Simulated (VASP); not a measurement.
Input of a VASP 6.6.1 run:

File INCAR:

```
PREC = Accurate
ENCUT = 520
EDIFF = 1E-7
ISMEAR = 0
SIGMA = 0.1
LREAL = F
LASPH = T
NELM = 60
ALGO = Normal
ISIF = 2
LWAVE = F
LCHARG = F
GGA = PE
NBANDS = 30
```

The input KPOINTS:

```
Automatic mesh
0
Gamma
  4 4 2
```

POSCAR

```
BiSb3O2
1.0
    5.8843619400      0.0000000000      0.0000000000
    0.0000000000      5.8843619400      0.0000000000
    0.0000000000      0.0000000000      7.9403350400
Sb Bi O
3 1 2
Direct
    0.0000000000      0.5000000000      0.5000000000
    0.5000000000      0.0000000000      0.5000000000
    0.5000000000      0.5000000000      0.5000000000
    0.0000000000      0.0000000000      0.0000000000
    0.0000000000      0.0000000000      0.8445476900
    0.0000000000      0.0000000000      0.1554523100
```

Potentials or basis: VASP PAW PBE potentials, release 64 (Sb, Bi_d, O).

The run is started by

```console
$ cat potpaw_PBE.64/Sb/POTCAR potpaw_PBE.64/Bi_d/POTCAR potpaw_PBE.64/O/POTCAR > POTCAR
$ mpirun -np 1 vasp_std > vasp.out
```

Estimate the largest force.

120.122 eV/Å.

Estimate the pressure.

55.9 GPa.

What does it give for the band gap on the k mesh?

Zero (bands 21 and 22 overlap by 0.41 eV).

Forces on the atoms (eV/Å):
```
Sb     0.000    0.000    0.000
Sb     0.000    0.000    0.000
Sb     0.000    0.000    0.000
Bi     0.000    0.000    0.000
O      0.000    0.000 -120.122
O      0.000    0.000  120.122
```

Caveat: the k points lie up to 0.40 Å⁻¹ apart; atoms lie so close that the PAW spheres overlap strongly, which falsifies energies and pressures; spin-orbit coupling is left out, which moves the levels of the heavy elements; forces of over 1 eV/Å act on the atoms, so gaps and moduli don't describe the material at rest.

Cost: the PBE single point behind this (6 atoms in its input) took 2.8 min on one MPI rank of Intel Xeon Platinum 8259CL (Skylake/Cascade Lake). The host was shared with other jobs, which can slow a run.
